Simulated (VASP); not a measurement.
C, 2 atoms in the cell. It takes space group Fmmm (No. 69, orthorhombic). The conventional cell has a = 2.466 Å, b = 4.268 Å, c = 6.796 Å, α = 90.00°, β = 90.00°, γ = 90.00°. Within 1.6 Å of C (site symmetry m2m) lie 3 C at 1.20 to 1.55 Å.  This cell differs from its parent crystal: atoms shifted along a free coordinate.

| Item | Value |
| --- | --- |
| Program | VASP 6.6.1 |
| Task | single point |
| Functional | PBE |
| Dispersion | D3(BJ) |
| Potentials or basis | VASP PAW PBE potentials, release 64 (C) |
| Cutoff | 520 eV |
| k mesh | 16 × 16 × 16 |
| Occupations | gaussian, width 0.03 eV |
| Spin | no spin polarisation |
| Dipole correction | no |
| Further INCAR settings | ALGO = Normal; EDIFF = 1e-06; NBANDS = 11 |

Potentials or basis: VASP PAW PBE potentials, release 64 (C).

The run is started by

```sh
$ cat potpaw_PBE.64/C/POTCAR > POTCAR
$ mpirun -np 1 vasp_std > vasp.out
```

Hardware: 1 thread of Intel(R) Xeon(R) 6975P-C (Granite Rapids) (shared host).

Problem. How long does it take, and how much memory?

Solution. Wall time 57 s on 1 thread of Intel(R) Xeon(R) 6975P-C (Granite Rapids), with other jobs on the host, peak memory 0.22 GiB. Counts: scf iterations 12, k points 621.
